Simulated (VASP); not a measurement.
## Ge: single point with PBE

Crystal: Ge.

```
CELL_PARAMETERS angstrom
0.00000 2.88078 2.88078
2.88078 0.00000 2.88078
2.88078 2.88078 0.00000
ATOMIC_POSITIONS crystal
Ge 0.00000 0.00000 0.00000
Ge 0.25000 0.25000 0.25000
```

```
Program                 : VASP 6.6.1
Task                    : single point
Functional              : PBE
Potentials or basis     : VASP PAW PBE potentials, release 64 (Ge_d)
Cutoff                  : 410 eV
k mesh                  : 12 × 12 × 12
Occupations             : gaussian, width 0.1 eV
Spin                    : no spin polarisation
Dipole correction       : no
k mesh for the DOS      : 18 × 18 × 18
Occupations for the DOS : tetrahedron
Further INCAR settings  : ALGO = Normal; EDIFF = 1e-06; NBANDS = 21
```

* Valence electrons inside the program's atomic spheres: Ge 12.36

Levels at points of the mesh, in eV from the Fermi level:
| k point | band 12 | band 13 | band 14 | band 15 | band 16 | band 17 |
| --- | --- | --- | --- | --- | --- | --- |
| (0.00, 0.00, 0.00) | -0.45 | 0.00 | 0.00 | 0.00 | 2.53 | 2.53 |
| (0.50, 0.00, 0.00) | -7.36 | -1.32 | -1.32 | 0.03 | 3.72 | 3.72 |
| (0.50, 0.50, 0.00) | -8.69 | -2.89 | -2.89 | 0.82 | 0.82 | 9.07 |

Wall time 2.8 min on 1 thread of Intel Xeon 8481C, on a shared host, peak memory 0.23 GiB.
